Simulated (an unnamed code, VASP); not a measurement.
**Nb3WC4 in VASP and in the unnamed code**

```
Nb W C
1.0
    -2.83804    2.83804    2.83804
     2.83804   -2.83804    2.83804
     2.83804    2.83804   -2.83804
Nb W C
3 1 4
Direct
  0.00000 0.50000 0.50000
  0.50000 0.00000 0.50000
  0.50000 0.50000 0.00000
  0.00000 0.00000 0.00000
  0.41034 0.41034 0.41034
  0.58966 0.00000 0.00000
  0.00000 0.00000 0.58966
  0.00000 0.58966 0.00000
```

Change from the starting cell: species swapped into the TaTl3S4 type (I-43m, No. 217).

Alike in both runs: functional PBE; k mesh 4 × 4 × 4; occupations gaussian, width 0.2 eV; no spin polarisation.

The unnamed code relaxed the structure, and its values are those at the end. VASP's run is a single point on that final structure, the one shown.

```csv
,VASP,unnamed code
version,VASP 6.6.1,unnamed code
potentials or method,"VASP PAW PBE potentials, release 64 (Nb_sv, W_sv, C), cutoff 600 eV","scalar-relativistic, plane waves, PAW"
valence electrons in the cell,69,69
```

|  | VASP | unnamed code | unnamed code less VASP |
| --- | --- | --- | --- |
| gap on the k mesh at the Fermi level (eV) | none | none | - |
| pressure (GPa) | -0.7 | -0.7 | -0.03 |
| rms of the force components (eV/Å) | 0.020 | 0.001 | -0.0190 |

A gap of «none» marks a metal or a gap that the smearing closes.

The k mesh is coarse, so the values compare programs but aren't converged. Neither program's run includes spin-orbit coupling.

Time and hardware:

|  | VASP | unnamed code |
| --- | --- | --- |
| wall time | not given | 24 s |
| run on | 1 core | 1 thread |
| processor | AMD EPYC 7R13 | Arm Neoverse V2 |
| launch command | `mpirun -np 1 vasp_std > vasp.out` | `dft run input.yaml --threads 1 --pin off --max-ram 2560MiB --backend cpu --events-out ev --progress --plain --runs-dir out` |

Each run was timed once on a host shared with other jobs, which can slow it. The unnamed code's time covers its whole relaxation, of 6 steps. The unnamed code was a development build.
